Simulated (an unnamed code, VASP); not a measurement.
**Two plane-wave programs on SiNi**

INCAR

```
PREC = Accurate ; ENCUT = 600
EDIFF = 1E-6 ; ISMEAR = 0
SIGMA = 0.15 ; LREAL = False
LASPH = True ; NELM = 120
ALGO = Normal ; ISIF = 2
LWAVE = False ; LCHARG = True
GGA = PE ; LELF = True
LVHAR = True ; NBANDS = 22
GGA_COMPAT = False
```

Contents of KPOINTS:

```
regular mesh
0
Gamma
  16 14 10
```

The input POSCAR:

```
SiNi
1.0
    3.0266200000      0.0000000000      0.0000000000
    0.0000000000      3.2735000000      0.0000000000
    0.0000000000      0.0000000000      4.4628720000
Si Ni
2 2
Direct
    0.5000000000      0.5000000000      0.8423000000
    0.0000000000      0.0000000000      0.1577000000
    0.5000000000      0.5000000000      0.3442200000
    0.0000000000      0.0000000000      0.6557800000
```

Input for the unnamed code:

```yaml
crystal:
  lattice:
    - [3.02662, 0.0, 0.0]
    - [0.0, 3.2735, 0.0]
    - [0.0, 0.0, 4.462872]
  atoms:
    - { symbol: Si, position: [0.5, 0.5, 0.8423] }
    - { symbol: Si, position: [0.0, 0.0, 0.1577] }
    - { symbol: Ni, position: [0.5, 0.5, 0.34422] }
    - { symbol: Ni, position: [0.0, 0.0, 0.65578] }
basis:
  ecutwfc: 420
kpoints:
  mp_grid: { grid: [16, 14, 10] }
hamiltonian:
  xc: pbe
scf:
  occupations: { method: gaussian, width: 0.15 }
output:
  forces: true
  stress: true
  eigenvalues: true
```

Change from the starting cell: strain -0.0500 x Voigt [0, 0, 1, 0, 0, 0], atoms carried along.

Alike in both runs: task single point; functional PBE; k mesh 16 × 14 × 10; occupations gaussian, width 0.15 eV; no spin polarisation.

|  | VASP | unnamed code |
| --- | --- | --- |
| version | VASP 6.6.1 | unnamed code |
| potentials or method | VASP PAW PBE potentials, release 64 (Si, Ni) | scalar-relativistic, plane waves, PAW |
| plane-wave cutoff (eV) | 600 | 420 |
| valence electrons in the cell | 28 | 44 |

|  | VASP | unnamed code | unnamed code less VASP |
| --- | --- | --- | --- |
| gap on the k mesh at the Fermi level (eV) | none | none | - |
| pressure (GPa) | 15.0 | 15.1 | +0.06 |
| traceless stress, the component that is largest in VASP (GPa) | 14.90 | 14.71 | -0.189 |
| rms of the force components (eV/Å) | 0.132 | 0.132 | +0.0002 |

Atom by atom the forces differ by 0.001 eV/Å (rms over components). A gap of «none» marks a metal or a gap that the smearing closes. The functional is the same, so the differences come from potentials, cutoffs and numerics. VASP's potentials hold 28 valence electrons a cell and the unnamed code's 44, so a difference there can come from the potentials and not from the codes.

Time and hardware:

|  | unnamed code | VASP |
| --- | --- | --- |
| wall time | 7.4 s | not given |
| run on | 4 threads | 1 core |
| processor | Arm Neoverse V2 | virtual AMD Turin |
| launch command | `dft run input.yaml --threads 4 --pin off --max-ram 9216MiB --backend cpu --events-out ev --progress --plain --runs-dir out` | `mpirun -np 1 vasp_std > vasp.out` |

Each time is that of a single run on a host shared with other jobs, which can slow it. A time includes anything else that the run computed. The unnamed code was a development build. These times show the scale of the cost.
